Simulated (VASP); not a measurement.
# CaMgF6 (R-3) in VASP: single point with PBE

Aim: the single point of CaMgF6 with PBE.

All numbers are computed with VASP 6.6.1; they aren't measurements. Logs are shortened: lines on timing, memory, paths and dates and some standing lists are left out, and cuts for length are marked.

### 1 The cell of the first run

The structure is trigonal, space group R-3 (No. 148). The conventional cell has a = 5.209 Å, b = 5.209 Å, c = 14.692 Å, α = 90.00°, β = 90.00°, γ = 120.00°. Within 2.5 Å of Mg (site symmetry -3) lie 6 F at 1.88 Å. Within 2.6 Å of F (site symmetry 1) lie 1 Mg at 1.88 Å and 1 Ca at 2.24 Å and 2 F at 2.59 Å. Within 3.0 Å of Ca (site symmetry -3) lie 6 F at 2.24 Å.

### 2 Single point, PBE

Contents of INCAR:

```
PREC = Accurate
ENCUT = 600
EDIFF = 1E-6
ISMEAR = -1
SIGMA = 0.0261
LREAL = F
LASPH = T
NELM = 120
ALGO = Normal
ISIF = 2
LWAVE = F
LCHARG = F
GGA = PE
NBANDS = 37
GGA_COMPAT = F
```

Contents of KPOINTS:

```
regular mesh
0
Gamma
  6 6 6
```

Contents of POSCAR:

```
CaMgF6
1.0
    5.2088340000      0.0000000000      0.0000000000
   -2.6044170000      4.5109890000      0.0000000000
   -2.6044170000      1.5036630000      4.8973670000
Mg F Ca
1 6 1
Direct
    0.0000000000      0.0000000000      0.0000000000
    0.2450000000      0.0950000000      0.7900000000
    0.9050000000      0.3600000000      0.7900000000
    0.6400000000      0.7550000000      0.7900000000
    0.7550000000      0.9050000000      0.2100000000
    0.0950000000      0.6400000000      0.2100000000
    0.3600000000      0.2450000000      0.2100000000
    0.5000000000      0.5000000000      0.5000000000
```

Potentials or basis: VASP PAW PBE potentials, release 64 (Mg, F, Ca_sv).

Started as:

```console
$ cat potpaw_PBE.64/Mg/POTCAR potpaw_PBE.64/F/POTCAR potpaw_PBE.64/Ca_sv/POTCAR > POTCAR
$ mpirun -np 1 vasp_std > vasp.out
```

OUTCAR:

```text
PREC = Accurate
   ENCUT = 600
   EDIFF = 1E-6
   ISMEAR = -1
   LREAL = F
   LASPH = T
   NELM = 120
   ISIF = 2
   GGA = PE

 ion  position               nearest neighbor table
   1  0.000  0.000  0.000-   2 1.88   5 1.88   3 1.88   6 1.88   4 1.88   7 1.88
   2  0.245  0.095  0.790-   1 1.88   8 2.24
   3  0.905  0.360  0.790-   1 1.88   8 2.24
   4  0.640  0.755  0.790-   1 1.88   8 2.24
   5  0.755  0.905  0.210-   1 1.88   8 2.24
   6  0.095  0.640  0.210-   1 1.88   8 2.24
   7  0.360  0.245  0.210-   1 1.88   8 2.24
   8  0.500  0.500  0.500-   3 2.24   6 2.24   5 2.24   2 2.24   4 2.24   7 2.24

  LATTYP: Found a trigonal (rhomboedric) cell.
 ALAT       =     5.7470177660
 COS(alpha) =     0.5892599844

  Lattice vectors:

 A1 = (  -0.0000000000,  -3.0073260000,   4.8973670000)
 A2 = (   2.6044170000,   1.5036630000,   4.8973670000)
 A3 = (  -2.6044170000,   1.5036630000,   4.8973670000)

Analysis of symmetry for initial positions (statically):
=====================================================================
 Subroutine PRICEL returns:
 Original cell was already a primitive cell.

 Routine SETGRP: Setting up the symmetry group for a
 trigonal (rhombohedral) supercell.

 Subroutine GETGRP returns: Found  6 space group operations
 (whereof  6 operations were pure point group operations)
 out of a pool of 12 trial point group operations.

The static configuration has the point symmetry S_6 .

Analysis of symmetry for dynamics (positions and initial velocities):
=====================================================================
 Subroutine PRICEL returns:
 Original cell was already a primitive cell.

 Routine SETGRP: Setting up the symmetry group for a
 trigonal (rhombohedral) supercell.

 Subroutine GETGRP returns: Found  6 space group operations
 (whereof  6 operations were pure point group operations)
 out of a pool of 12 trial point group operations.

The dynamic configuration has the point symmetry S_6 .

 Subroutine INISYM returns: Found  6 space group operations
 (whereof  6 operations are pure point group operations),
 and found     1 'primitive' translations

----------------------------------------------------------------------------------------

                                     Primitive cell

  volume of cell :     115.0734

  direct lattice vectors                    reciprocal lattice vectors
     5.208834000  0.000000000  0.000000000     0.191981545  0.110840439  0.068063785
    -2.604417000  4.510989000  0.000000000     0.000000000  0.221680878 -0.068063785
    -2.604417000  1.503663000  4.897367000     0.000000000  0.000000000  0.204191354

  length of vectors
     5.208834000  5.208839570  5.747016083     0.231894794  0.231894567  0.204191354

  position of ions in fractional coordinates (direct lattice)
     0.000000000  0.000000000  0.000000000
     0.245000000  0.095000000  0.790000000
     0.905000000  0.360000000  0.790000000
     0.640000000  0.755000000  0.790000000
     0.755000000  0.905000000  0.210000000
     0.095000000  0.640000000  0.210000000
     0.360000000  0.245000000  0.210000000
     0.500000000  0.500000000  0.500000000

  ion indices of the primitive-cell ions
   primitive index   ion index
                 1           1
                 2           2
                 3           3
                 4           4
                 5           5
                 6           6
                 7           7
                 8           8

----------------------------------------------------------------------------------------

 KPOINTS: regular mesh

Automatic generation of k-mesh.
 Grid dimensions read from file:
 generate k-points for:    6    6    6

 Generating k-lattice:

  Cartesian coordinates                     Fractional coordinates (reciprocal lattice)
     0.031996924  0.018473406  0.011343964     0.166666667  0.000000000  0.000000000
     0.000000000  0.036946813 -0.011343964     0.000000000  0.166666667 -0.000000000
     0.000000000  0.000000000  0.034031892     0.000000000  0.000000000  0.166666667

  Length of vectors
     0.038649132  0.038649095  0.034031892

  Shift w.r.t. Gamma in fractional coordinates (k-lattice)
     0.000000000  0.000000000  0.000000000

 Subroutine IBZKPT returns following result:
 ===========================================

 Found     40 irreducible k-points:

 Following reciprocal coordinates:
            Coordinates               Weight
  0.000000  0.000000  0.000000      1.000000
  0.166667  0.000000  0.000000      6.000000
  0.333333  0.000000 -0.000000      6.000000
  0.500000  0.000000 -0.000000      3.000000
  0.166667  0.166667  0.000000      6.000000
  0.333333  0.166667  0.000000      6.000000
[... 16 lines left out ...]
  0.166667  0.333333  0.166667      6.000000
  0.166667  0.500000 -0.333333      6.000000
 [... further k-points ...]
   k-points           NKPTS =     40   k-points in BZ     NKDIM =     40   number of bands    NBANDS=     37
   number of dos      NEDOS =    301   number of ions     NIONS =      8
   total plane-waves  NPLWV =  84672
   dimension x,y,z NGX =    42 NGY =   42 NGZ =   48
   dimension x,y,z NGXF=    84 NGYF=   84 NGZF=   96
   ions per type =               1   6   1
   NGX,Y,Z   is equivalent  to a cutoff of  13.40, 13.40, 13.89 a.u.
   NGXF,Y,Z  is equivalent  to a cutoff of  26.81, 26.81, 27.77 a.u.
 SYSTEM =  unknown system
   PREC   = accura    normal or accurate (medium, high low for compatibility)
   ISTART =      0    job   : 0-new  1-cont  2-samecut
   ICHARG =      2    charge: 1-file 2-atom 10-const
   ISPIN  =      1    spin polarized calculation?
   LNONCOLLINEAR =      F non collinear calculations
   LSORBIT =      F    spin-orbit coupling
   LASPH  =      T    aspherical Exc in radial PAW
   ENCUT  =  600.0 eV  44.10 Ry    6.64 a.u.  10.40 10.40 11.48*2*pi/ulx,y,z
   NELM   =    120;   NELMIN=  2; NELMDL= -5     # of ELM steps
   EDIFF  = 0.1E-05   stopping-criterion for ELM
   LREAL  =      F    real-space projection
   EDIFFG = 0.1E-04   stopping-criterion for IOM
   NSW    =      0    number of steps for IOM
   IBRION =     -1    ionic relax: 0-MD 1-quasi-New 2-CG
   NFREE  =      0    steps in history (QN), initial steepest desc. (CG)
   ISIF   =      2    stress and relaxation
   ISYM   =      2    0-nonsym 1-usesym 2-fastsym
   POTIM  = 0.5000    time-step for ionic-motion
   TEBEG  =    0.0;   TEEND  =   0.0 temperature during run
   PSTRESS=    0.0 pullay stress
   NELECT =      54.0000    total number of electrons
   NUPDOWN=      -1.0000    fix difference up-down
   EMIN   =  10.00;   EMAX   =-10.00  energy-range for DOS
   EFERMI =   0.00;   METHOD = LEGACY
   ISMEAR =    -1;   SIGMA  =   0.03  broadening in eV -4-tet -1-fermi 0-gaus
   EFERMI_NEDOS =   21; number of points for ismear=-14 and -15
   IALGO  =     38    algorithm
   IMIX   =      4    mixing-type and parameters
     AMIX     =   0.40;   BMIX     =  1.00
     AMIX_MAG =   1.60;   BMIX_MAG =  1.00
  volume/ion in A,a.u.               =      14.38        97.07
  Fermi-wavevector in a.u.,A,eV,Ry     =   1.272178  2.404067 22.020159  1.618436
  Thomas-Fermi vector in A             =   2.405070
   LORBIT       =      0    0 simple, 1 ext, 2 COOP (PROOUT), +10 PAW based schemes
   GGA     = PE    functional components
   LHFCALC =     F    Hartree Fock is set to
   AEXX    =    0.0000 exact exchange contribution
   IVDW    =     0    specifies the selected vdW correction
   LEPSILON=     F    determine dielectric tensor
   LRPA    =     F    only Hartree local field effects (RPA)
 non-spin polarized calculation
  energy-cutoff  :      600.00
  volume of cell :      115.07
 maximum number of plane-waves:      3883
 NGX is ok and might be reduce to    42
   NGX = 21   NGY = 21   NGZ = 23

 number of electron      54.0000000 magnetization

 Free energy of the ion-electron system (eV)
  ---------------------------------------------------
  ext. energy  EPLUGINS =         0.00000000
  ---------------------------------------------------
  free energy    TOTEN  =       -34.21751156 eV

  energy without entropy =      -34.14342333  energy(sigma->0) =      -34.18046745

 E-fermi :  -3.6749     XC(G=0):  -8.6003

 val. band max:       -3.6753619840   @ k =   0.3333   0.1667   0.0000
 cond. band min:      -3.6745359301   @ k =   0.5000   0.3333   0.5000
 fundamental gap:      0.0008260539
 Fermi energy:        -3.6748800566

 k-point     1 :       0.0000    0.0000    0.0000
  band No.  band energies     occupation
      1     -39.0466      2.00000
      2     -23.6408      2.00000
      3     -23.3629      2.00000
      4     -23.3038      2.00000
      5     -23.3038      2.00000
      6     -23.0442      2.00000
[... 29 lines left out ...]
     36      11.1820      0.00000
     37      12.2359      0.00000

 k-point     2 :       0.1667    0.0000    0.0000
  band No.  band energies     occupation
      1     -39.0465      2.00000
      2     -23.6571      2.00000
      3     -23.3428      2.00000
      4     -23.2979      2.00000
      5     -23.2818      2.00000
      6     -23.0679      2.00000
[... 29 lines left out ...]
     36      10.8968      0.00000
     37      11.4537      0.00000

 k-point     3 :       0.3333    0.0000   -0.0000
  band No.  band energies     occupation
      1     -39.0463      2.00000
      2     -23.6816      2.00000
      3     -23.3078      2.00000
      4     -23.2760      2.00000
      5     -23.2412      2.00000
      6     -23.1245      2.00000
[... 29 lines left out ...]
     36      11.1203      0.00000
     37      11.1266      0.00000
[... 761 lines left out ...]
 k-point    23 :       0.1667    0.3333    0.1667
  band No.  band energies     occupation
      1     -39.0463      2.00000
      2     -23.6213      2.00000
      3     -23.4161      2.00000
      4     -23.3082      2.00000
      5     -23.1731      2.00000
      6     -23.1417      2.00000
[... 29 lines left out ...]
     36       9.6429      0.00000
     37      10.7064      0.00000

 k-point    24 :       0.1667    0.5000   -0.3333
  band No.  band energies     occupation
      1     -39.0463      2.00000
      2     -23.6170      2.00000
      3     -23.4042      2.00000
      4     -23.3375      2.00000
      5     -23.1784      2.00000
      6     -23.1268      2.00000
[... 29 lines left out ...]
     36       9.5374      0.00000
     37      10.7584      0.00000

 [... further k-points ...]

------------------------ aborting loop because EDIFF is reached ----------------------------------------

  FORCE on cell =-STRESS in cart. coord.  units (eV):
  Direction    XX          YY          ZZ          XY          YZ          ZX
  --------------------------------------------------------------------------------------
  -------------------------------------------------------------------------------------
  Total        4.8353744      4.8353882      5.5094565     -0.0000001     -0.0000000      0.0000000
  in kB       67.3233552     67.3235471     76.7086618     -0.0000009     -0.0000000      0.0000000
  external PRESSURE =      70.4518547 kB  Pullay stress =       0.0000000 kB

 VOLUME and BASIS-vectors are now :
 -----------------------------------------------------------------------------
  energy-cutoff  :      600.00
  volume of cell :      115.07
      direct lattice vectors                 reciprocal lattice vectors
     5.208834000  0.000000000  0.000000000     0.191981545  0.110840439  0.068063785
    -2.604417000  4.510989000  0.000000000     0.000000000  0.221680878 -0.068063785
    -2.604417000  1.503663000  4.897367000     0.000000000  0.000000000  0.204191354

 POSITION                                       TOTAL-FORCE (eV/Angst)
 -----------------------------------------------------------------------------------
      0.00000      0.00000      0.00000        -0.000000      0.000000     -0.000000
     -1.02874      1.61644      3.86892         0.461887     -0.131635     -0.589161
      1.71892      2.81185      3.86892        -0.116945      0.465824     -0.589161
     -0.69017      4.59369      3.86892        -0.344942     -0.334189     -0.589161
      1.02874      4.39821      1.02845        -0.461887      0.131635      0.589161
     -1.71892      3.20280      1.02845         0.116945     -0.465824      0.589161
      0.69017      1.42096      1.02845         0.344942      0.334189      0.589161
      0.00000      3.00733      2.44868        -0.000000     -0.000000     -0.000000
 -----------------------------------------------------------------------------------
    total drift:                                0.000000      0.000000      0.000000

  FREE ENERGIE OF THE ION-ELECTRON SYSTEM (eV)
  ---------------------------------------------------
  free  energy   TOTEN  =       -34.2175115574 eV

  energy  without entropy=      -34.1434233345  energy(sigma->0) =      -34.18046745
```

It took 5 min on 1 thread of AMD EPYC 7R13, shared host; peak memory 0.39 GiB.

Results:

- Free energy: -34.2175 eV
- Pressure: 7.0 GPa
- Largest force: 0.760 eV/Å
- Band gap on the k mesh: zero (bands 27 and 28 overlap by 0.06 eV)

Forces in eV/Å, atoms in the order of the input:
```
Mg   0.000  0.000  0.000
F    0.462 -0.132 -0.589
F   -0.117  0.466 -0.589
F   -0.345 -0.334 -0.589
F   -0.462  0.132  0.589
F    0.117 -0.466  0.589
F    0.345  0.334  0.589
Ca   0.000  0.000  0.000
```

Stress tensor (GPa, compression positive):
```
6.73 0.00 0.00
0.00 6.73 0.00
0.00 0.00 7.67
```

Caveat: the cell stands under pressure.
